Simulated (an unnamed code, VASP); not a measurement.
**One calculation of LiH, two programs**

```
Li H
1.0
     0.00000    1.99010    1.99010
     1.99010    0.00000    1.99010
     1.99010    1.99010    0.00000
Li H
1 1
Direct
  0.00000 0.00000 0.00000
  0.50000 0.50000 0.50000
```

Alike in both runs: functional PBEsol; k mesh 10 × 10 × 10; no spin polarisation.

The unnamed code relaxed the structure, and its values are those at the end. VASP's run is a single point on that final structure, the one shown.

|  | VASP | unnamed code |
| --- | --- | --- |
| version | VASP 6.6.1 | unnamed code |
| potentials or method | VASP PAW PBE potentials, release 64 (Li_sv, H) | scalar-relativistic, plane waves, PAW |
| plane-wave cutoff (eV) | 750 | 420 |
| occupations | gaussian, width 0.01 eV | fixed |
| valence electrons in the cell | 4 | 4 |

VASP gave:

```
gap on the k mesh at the Fermi level (eV) : 2.73
least direct gap on the mesh (eV)         : 2.73
pressure (GPa)                            : -0.1
```

Task: Which values does the unnamed code return?

Result: gap on the k mesh at the Fermi level (eV): 2.73; least direct gap on the mesh (eV): 2.73; pressure (GPa): 0.0.

VASP's potentials were made for PBE, not for PBEsol.

Run times:

- unnamed code: 0.91 s of wall time on 1 thread of an AMD EPYC 9R45 (Zen 5), started by `dft run input.yaml --threads 1 --pin off --max-ram 2560MiB --backend cpu --events-out ev --progress --plain --runs-dir out`.

Each time is that of a single run on a host shared with other jobs, which can slow it. The unnamed code's time covers its whole relaxation, of 3 steps. The unnamed code was a development build. These times show the scale of the cost.
